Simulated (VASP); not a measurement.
## NaF: single point with HSE06

Crystal: NaF.

```
Na F
1.0
     0.00000    2.33536    2.33536
     2.33536    0.00000    2.33536
     2.33536    2.33536    0.00000
Na F
1 1
Direct
  0.00000 0.00000 0.00000
  0.50000 0.50000 0.50000
```

* Program: VASP 6.6.1
* Task: single point
* Functional: HSE06
* Potentials or basis: VASP PAW PBE potentials, release 64 (Na_pv, F)
* Cutoff: 520 eV
* k mesh: 6 × 6 × 6
* Occupations: fermi-dirac, width 0.05 eV
* Spin: no spin polarisation
* Dipole correction: no
* Grid for exact exchange (PRECFOCK): Normal
* Further INCAR settings: ALGO = Normal; EDIFF = 1e-06; NBANDS = 14
* Share of exact exchange: 0.25
* Screening parameter: 0.2079 1/Å

```yaml
Pressure: -0.9 GPa
Band_gap_on_the_k_mesh: 8.31 eV
```

Levels at points of the mesh, in eV from the valence-band top:
```csv
k point,band 3,band 4,band 5,band 6,band 7,band 8,band 9,band 10,band 11,band 12
"(0.00, 0.00, 0.00)",-20.45,-20.45,0.00,0.00,0.00,8.31,21.17,21.17,21.17,23.73
"(0.50, 0.00, 0.00)",-20.46,-19.71,-1.57,-0.26,-0.26,12.83,14.61,22.27,22.27,25.25
"(0.50, 0.50, 0.00)",-20.50,-20.45,-1.28,-0.42,-0.42,15.29,15.38,15.73,22.04,22.04
```

It took 12 min on 1 thread of AMD EPYC 7R13 Processor (Zen 3), with other jobs on the host, peak memory 0.22 GiB.

Caveat: the PAW data sets were made with another functional, which shifts forces and pressure a little.
